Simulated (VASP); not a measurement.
The system is GaP2.

```
Ga P
1.0
     3.72745    0.00000    0.00000
    -1.86373    3.22807    0.00000
     0.00000    0.00000    4.30702
Ga P
1 2
Direct
  0.00000 0.00000 0.00000
  0.33333 0.66667 0.50000
  0.66667 0.33333 0.50000
```

The cell was generated, and may not be a known phase.

- Program: VASP 6.6.1
- Task: relaxation of cell and atoms
- Functional: PBE
- Potentials or basis: VASP PAW PBE potentials, release 64 (Ga_d, P)
- Cutoff: 500 eV
- k mesh: 6 × 6 × 4
- Occupations: gaussian, width 0.1 eV
- Spin: no spin polarisation

At the start: pressure 12.4 GPa; volume 17.27 Å³/atom.

Q: Where does the relaxation end?

A: Over 11 steps the energy falls by 235.3 meV/atom and the volume is 17.49 Å³/atom (+1.2 %); space group P6/mmm (No. 191, to 0.1 Å) before and after.

Step by step:
```csv
step,energy change (eV),largest force (eV/Å),pressure (GPa),volume (Å³)
1,0.0000,0.0000,12.39,51.82
2,-0.6023,0.0000,-1.62,62.26
3,-0.6047,0.0000,-0.98,61.60
4,-0.6045,0.0000,-0.79,61.40
5,-0.6187,0.0000,-0.73,60.49
6,-0.6575,0.0000,-0.78,57.76
7,-0.7023,0.0000,0.88,52.26
8,-0.6974,0.0000,1.78,51.08
9,-0.7025,0.0000,1.00,52.07
10,-0.6922,0.0000,-1.39,53.35
11,-0.7060,0.0000,0.18,52.46
```

Final structure:
```
Ga P
1.0
     4.12176    0.00000    0.00000
    -2.06088    3.56955    0.00000
     0.00000    0.00000    3.56587
Ga P
1 2
Direct
  0.00000 0.00000 0.00000
  0.33333 0.66667 0.50000
  0.66667 0.33333 0.50000
```

Caveat: the k points lie up to 0.44 Å⁻¹ apart in the final cell, too coarse for converged energies and pressures of a metal; a cell axis changed by over 15 % at a fixed basis, so the end point is rough; an odd number of electrons without spin polarisation forces a metal; a magnetic or distorted state may lie lower.

Run time: the PBE cell relaxation behind this (3 atoms in its input) took 3.5 min of wall time on one MPI rank of Intel Xeon 8481C. Command: `mpirun -np 1 vasp_std > vasp.out`. The host was shared with other jobs, which can slow a run.
